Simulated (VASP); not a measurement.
Write the native input for VASP 6.6.1 that does the following.

- Task: single point
- Functional: PBE
- Potentials or basis: VASP PAW PBE potentials, release 64 (Zr_sv, C)
- Cutoff: 600 eV
- k mesh: 12 × 12 × 12
- Occupations: fermi-dirac, width 0.05 eV
- Spin: no spin polarisation
- Dipole correction: no
- Further INCAR settings: ALGO = Normal; EDIFF = 1e-06; NBANDS = 15

The structure of ZrC lies in POSCAR:

```
ZrC
1.0
    0.0000000000      2.3650000000      2.3650000000
    2.3650000000      0.0000000000      2.3650000000
    2.3650000000      2.3650000000      0.0000000000
Zr C
1 1
Direct
    0.5000000000      0.5000000000      0.5000000000
    0.0000000000      0.0000000000      0.0000000000
```

One way to write it, as run:

INCAR

```
SYSTEM = ZrC
PREC     = Accurate       ! precision mode
ENCUT    = 600            ! plane-wave cutoff, eV
EDIFF    = 1E-6           ! SCF threshold, eV
ISMEAR   = -1             ! smearing method
SIGMA    = 0.05           ! smearing width, eV
LREAL    = .False.        ! projectors in reciprocal space
LASPH    = .True.         ! aspherical terms in the spheres
NELM     = 120            ! most SCF steps
ALGO     = Normal         ! electronic algorithm
ISIF     = 2              ! what is computed and relaxed
LWAVE    = .False.        ! write WAVECAR
LCHARG   = .False.        ! write CHGCAR
GGA      = PE             ! functional
NBANDS   = 15             ! bands
GGA_COMPAT= .False.
```

KPOINTS

```
regular mesh
0
Gamma
  12 12 12
  0 0 0
```

Potentials or basis: VASP PAW PBE potentials, release 64 (Zr_sv, C).

Run with:

```bash
$ cat potpaw_PBE.64/Zr_sv/POTCAR potpaw_PBE.64/C/POTCAR > POTCAR
$ mpirun -np 1 vasp_std > vasp.out
```

It gave:

The pressure is -2.7 GPa and the band gap on the k mesh is zero (bands 8 and 9 overlap by 1.30 eV).

Wall time 35 s on 1 thread of Intel Xeon 8259CL, on a shared host, peak memory 0.18 GiB.
